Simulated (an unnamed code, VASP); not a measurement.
ZrO2 in VASP and in the unnamed code

```
Zr O
1.0
     3.76341    0.00000    0.00000
     0.00000    3.76341    0.00000
     0.00000    0.00000    5.46323
Zr O
2 4
Cartesian
  0.0000 0.0000 0.0000
  1.8817 1.8817 2.7316
  0.0000 1.8817 1.7518
  0.0000 1.8817 4.4834
  1.8817 0.0000 3.7115
  1.8817 0.0000 0.9798
```

Change from the starting cell: equal strain along all axes, cell held, atoms relaxed: +4.5 %.

Alike in both runs: task relaxation of the atoms; functional r2SCAN; k mesh 6 × 6 × 6; occupations gaussian, width 0.02 eV; no spin polarisation.

|  | VASP | unnamed code |
| --- | --- | --- |
| version | VASP 6.6.1 | unnamed code |
| potentials or method | VASP PAW PBE potentials, release 64 (Zr_sv, O) | scalar-relativistic, plane waves, PAW |
| plane-wave cutoff (eV) | 580 | 500 |
| valence electrons in the cell | 48 | 48 |

VASP gave:

- gap on the k mesh at the Fermi level, each at its own relaxed structure (eV): 4.14

Question: What did the unnamed code give for the same quantities?

Answer: gap on the k mesh at the Fermi level, each at its own relaxed structure (eV): 4.15.

VASP's potentials were made for PBE, not for r2SCAN. The unnamed code's warnings: stress scf threshold loose.

How long it took:

- unnamed code: 63 s of wall time on 1 thread of an Arm Neoverse V2, started by `dft run input.yaml --threads 1 --pin off --max-ram 2560MiB --backend cpu --events-out ev --progress --plain --runs-dir out`.

Each time is that of a single run on a shared host, so it is rough. The unnamed code's time covers its whole relaxation, of 4 steps. The unnamed code was a development build.
